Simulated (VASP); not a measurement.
# Mg (Fm-3m) in VASP: further runs, part 2 of 2

VASP 6.6.1.

### Step 3. Electric field gradients, PBE, non-collinear spin, zero start, spin-orbit coupling

This run uses another cell than the first one, of 22.66 Å³/atom, 0.925 times its volume.

The input, INCAR:

```
SYSTEM = Mg
PREC = Accurate
ENCUT = 520
EDIFF = 1E-8
ISMEAR = -1
SIGMA = 0.08
LREAL = .FALSE.
LASPH = .TRUE.
NELM = 150
ALGO = Normal
ISIF = 2
LWAVE = .FALSE.
LCHARG = .FALSE.
LNONCOLLINEAR = .TRUE.
MAGMOM = 0 0 0
LORBIT = 11
LSORBIT = .TRUE.
GGA_COMPAT = .FALSE.
LORBMOM = .TRUE.
GGA = PE
LEFG = .TRUE.
NBANDS = 13
```

The input, KPOINTS:

```
regular mesh
0
G
  13 13 13
  0 0 0
```

The input, POSCAR:

```
Mg
1.0
    0.0000000000      2.2460212076      2.2460212076
    2.2460212076      0.0000000000      2.2460212076
    2.2460212076      2.2460212076      0.0000000000
Mg
1
Direct
    0.0000000000      0.0000000000      0.0000000000
```

Potentials or basis: VASP PAW PBE potentials, release 64 (Mg).

On the command line:

```console
$ cat potpaw_PBE.64/Mg/POTCAR > POTCAR
$ mpirun -np 1 vasp_ncl > vasp.out
```

OUTCAR:

```text
SYSTEM = Mg
   PREC = Accurate
   ENCUT = 520
   EDIFF = 1E-8
   ISMEAR = -1
   LREAL = .FALSE.
   LASPH = .TRUE.
   NELM = 150
   ISIF = 2
   LNONCOLLINEAR = .TRUE.
   LORBIT = 11
   LSORBIT = .TRUE.
   GGA = PE

 ion  position               nearest neighbor table
   1  0.000  0.000  0.000-

  LATTYP: Found a face centered cubic cell.
 ALAT       =     4.4920424152

  Lattice vectors:

 A1 = (   0.0000000000,   2.2460212076,   2.2460212076)
 A2 = (   2.2460212076,   0.0000000000,   2.2460212076)
 A3 = (   2.2460212076,   2.2460212076,   0.0000000000)

Analysis of symmetry for initial positions (statically):
=====================================================================
 Subroutine PRICEL returns:
 Original cell was already a primitive cell.

 Routine SETGRP: Setting up the symmetry group for a
 face centered cubic supercell.

 Subroutine GETGRP returns: Found 48 space group operations
 (whereof 48 operations were pure point group operations)
 out of a pool of 48 trial point group operations.

The static configuration has the point symmetry O_h .

Analysis of symmetry for dynamics (positions and initial velocities):
=====================================================================
 Subroutine PRICEL returns:
 Original cell was already a primitive cell.

 Routine SETGRP: Setting up the symmetry group for a
 face centered cubic supercell.

 Subroutine GETGRP returns: Found 48 space group operations
 (whereof 48 operations were pure point group operations)
 out of a pool of 48 trial point group operations.

The dynamic configuration has the point symmetry O_h .

Analysis of structural, dynamic, and magnetic symmetry:
=====================================================================
 Subroutine PRICEL returns:
 Original cell was already a primitive cell.

 Routine SETGRP: Setting up the symmetry group for a
 face centered cubic supercell.

 Subroutine GETGRP returns: Found 48 space group operations
 (whereof 48 operations were pure point group operations)
 out of a pool of 48 trial point group operations.

The overall configuration has the point symmetry O_h .

 Subroutine INISYM returns: Found 48 space group operations
 (whereof 48 operations are pure point group operations),
 and found     1 'primitive' translations

----------------------------------------------------------------------------------------

                                     Primitive cell

  volume of cell :      22.6606

  direct lattice vectors                    reciprocal lattice vectors
     0.000000000  2.246021208  2.246021208    -0.222615886  0.222615886  0.222615886
     2.246021208  0.000000000  2.246021208     0.222615886 -0.222615886  0.222615886
[... 518 lines left out ...]
      7      11.8073      0.00000
      8      11.8073      0.00000
      9      13.1396      0.00000
     10      13.1396      0.00000
     11      18.2568      0.00000
     12      18.2568      0.00000
     13      20.0016      0.00000

 [... further k-points ...]

------------------------ aborting loop because EDIFF is reached ----------------------------------------

  FORCE on cell =-STRESS in cart. coord.  units (eV):
  Direction    XX          YY          ZZ          XY          YZ          ZX
  --------------------------------------------------------------------------------------
  -------------------------------------------------------------------------------------
  Total        0.0909753      0.0909753      0.0909753      0.0000000      0.0000000      0.0000000
  in kB        6.4322407      6.4322407      6.4322407      0.0000000      0.0000000      0.0000000
  external PRESSURE =       6.4322407 kB  Pullay stress =       0.0000000 kB

 VOLUME and BASIS-vectors are now :
 -----------------------------------------------------------------------------
  energy-cutoff  :      520.00
  volume of cell :       22.66
      direct lattice vectors                 reciprocal lattice vectors
     0.000000000  2.246021208  2.246021208    -0.222615886  0.222615886  0.222615886
     2.246021208  0.000000000  2.246021208     0.222615886 -0.222615886  0.222615886
     2.246021208  2.246021208  0.000000000     0.222615886  0.222615886 -0.222615886

 POSITION                                       TOTAL-FORCE (eV/Angst)
 -----------------------------------------------------------------------------------
      0.00000      0.00000      0.00000         0.000000      0.000000      0.000000
 -----------------------------------------------------------------------------------
    total drift:                               -0.000000      0.000000      0.000000

  FREE ENERGIE OF THE ION-ELECTRON SYSTEM (eV)
  ---------------------------------------------------
  free  energy   TOTEN  =        -1.4975804338 eV

  energy  without entropy=       -1.4885405303  energy(sigma->0) =       -1.49306048

 Electric field gradients (V/A^2)
---------------------------------------------------------------------
 ion       V_xx      V_yy      V_zz      V_xy      V_xz      V_yz
---------------------------------------------------------------------
   1       0.000     0.000     0.000    -0.000    -0.000    -0.000
---------------------------------------------------------------------

 Electric field gradients after diagonalization (V/A^2)
 (convention: |V_zz| > |V_xx| > |V_yy|)
----------------------------------------------------------------------
 ion       V_xx      V_yy      V_zz     asymmetry (V_yy - V_xx)/ V_zz
----------------------------------------------------------------------
   1       0.000     0.000    -0.000       0.000
----------------------------------------------------------------------

           NMR quadrupolar parameters

 Cq : quadrupolar parameter    Cq=e*Q*V_zz/h
 eta: asymmetry parameters     (V_yy - V_xx)/ V_zz
 Q  : nuclear electric quadrupole moment in mb (millibarn)
----------------------------------------------------------------------
 ion       Cq(MHz)       eta       Q (mb)
----------------------------------------------------------------------
   1      -0.000       0.000       1.000
----------------------------------------------------------------------

 orbital moment (x)

 # of ion     p       d       tot
 ----------------------------------------
  1         0.000  -0.000  -0.000
 ----------------------------------------
            0.000  -0.000  -0.000

 orbital moment (y)

 # of ion     p       d       tot
 ----------------------------------------
  1        -0.000   0.000   0.000
 ----------------------------------------
           -0.000   0.000   0.000

 orbital moment (z)

 # of ion     p       d       tot
 ----------------------------------------
  1         0.000   0.000   0.000
 ----------------------------------------
            0.000   0.000   0.000

 Spin-Orbit-Coupling matrix elements

 Ion:    1  E_soc:     -0.0000354
 l=   1
     0.0000000    -0.0000059    -0.0000059
    -0.0000059     0.0000000    -0.0000059
    -0.0000059    -0.0000059     0.0000000
 l=   2
     0.0000000     0.0000000     0.0000000     0.0000000     0.0000000
     0.0000000     0.0000000     0.0000000     0.0000000     0.0000000
     0.0000000     0.0000000     0.0000000     0.0000000     0.0000000
     0.0000000     0.0000000     0.0000000     0.0000000     0.0000000
     0.0000000     0.0000000     0.0000000     0.0000000     0.0000000
 l=   3
     0.0000000     0.0000000     0.0000000     0.0000000     0.0000000     0.0000000     0.0000000
     0.0000000     0.0000000     0.0000000     0.0000000     0.0000000     0.0000000     0.0000000
     0.0000000     0.0000000     0.0000000     0.0000000     0.0000000     0.0000000     0.0000000
     0.0000000     0.0000000     0.0000000     0.0000000     0.0000000     0.0000000     0.0000000
     0.0000000     0.0000000     0.0000000     0.0000000     0.0000000     0.0000000     0.0000000
     0.0000000     0.0000000     0.0000000     0.0000000     0.0000000     0.0000000     0.0000000
     0.0000000     0.0000000     0.0000000     0.0000000     0.0000000     0.0000000     0.0000000

 total charge

# of ion       s       p       d       tot
------------------------------------------
    1        0.214   0.126   0.012   0.351

 magnetization (x)

# of ion       s       p       d       tot
------------------------------------------
    1        0.000   0.000  -0.000   0.000

 magnetization (y)

# of ion       s       p       d       tot
------------------------------------------
    1       -0.000   0.000  -0.000   0.000

 magnetization (z)

# of ion       s       p       d       tot
------------------------------------------
    1       -0.000  -0.000  -0.000  -0.000
```

OSZICAR:

```text
N       E                     dE             d eps       ncg     rms          rms(c)
DAV:   1     0.508610966212E+00    0.50861E+00   -0.65996E+02  2208   0.212E+02
DAV:   2    -0.146502244955E+01   -0.19736E+01   -0.18969E+01  2820   0.320E+01
DAV:   3    -0.150465998184E+01   -0.39638E-01   -0.39419E-01  2969   0.295E+00
DAV:   4    -0.150476437317E+01   -0.10439E-03   -0.10439E-03  2607   0.169E-01
DAV:   5    -0.150476514708E+01   -0.77392E-06   -0.77403E-06  2842   0.142E-02    0.650E-01
DAV:   6    -0.150134951480E+01    0.34156E-02   -0.36896E-04  2569   0.132E-01    0.416E-01
DAV:   7    -0.149757439375E+01    0.37751E-02   -0.14696E-03  2477   0.232E-01    0.236E-02
DAV:   8    -0.149758078308E+01   -0.63893E-05   -0.13316E-05  2947   0.215E-02    0.518E-03
DAV:   9    -0.149758059871E+01    0.18437E-06   -0.56936E-07  2547   0.358E-03    0.106E-03
DAV:  10    -0.149758055804E+01    0.40668E-07   -0.37697E-09  2878   0.325E-04    0.336E-04
DAV:  11    -0.149758044271E+01    0.11534E-06   -0.11220E-09  1703   0.223E-04    0.453E-05
DAV:  12    -0.149758043380E+01    0.89056E-08   -0.47331E-11  1667   0.454E-05
   1 F= -.14975804E+01 E0= -.14930605E+01  d E =-.903990E-02  mag=    -0.0000    -0.0000    -0.0000
```

stdout:

```text
POSCAR found type information on POSCAR Mg
 POSCAR found :  1 types and       1 ions
 scaLAPACK will be used
 LDA part: xc-table for (Slater+PW92), standard interpolation
 POSCAR, INCAR and KPOINTS ok, starting setup
 FFT: planning ... GRIDC
 FFT: planning ... GRID_SOFT
 FFT: planning ... GRID
 WAVECAR not read
 entering main loop
ion   1
```

Run time: 36 s. Hardware: 1 thread of Intel Xeon Platinum 8375C at 2.90GHz (Ice Lake), shared host; peak memory 0.21 GiB.

What came out:

```yaml
Free_energy: -1.4976 eV
Pressure: 0.6 GPa
Net_moment: 0.00 μB per cell
Valence_electrons_inside_the_program's_atomic_spheres: Mg 0.35
```

Moments on the atoms (μB; x, y, z):
```
Mg  0.00 0.00 0.00
```

Caveat: without QUAD_EFG the Cq values of the log hold for a quadrupole moment of 1 mb, not for the nuclei.
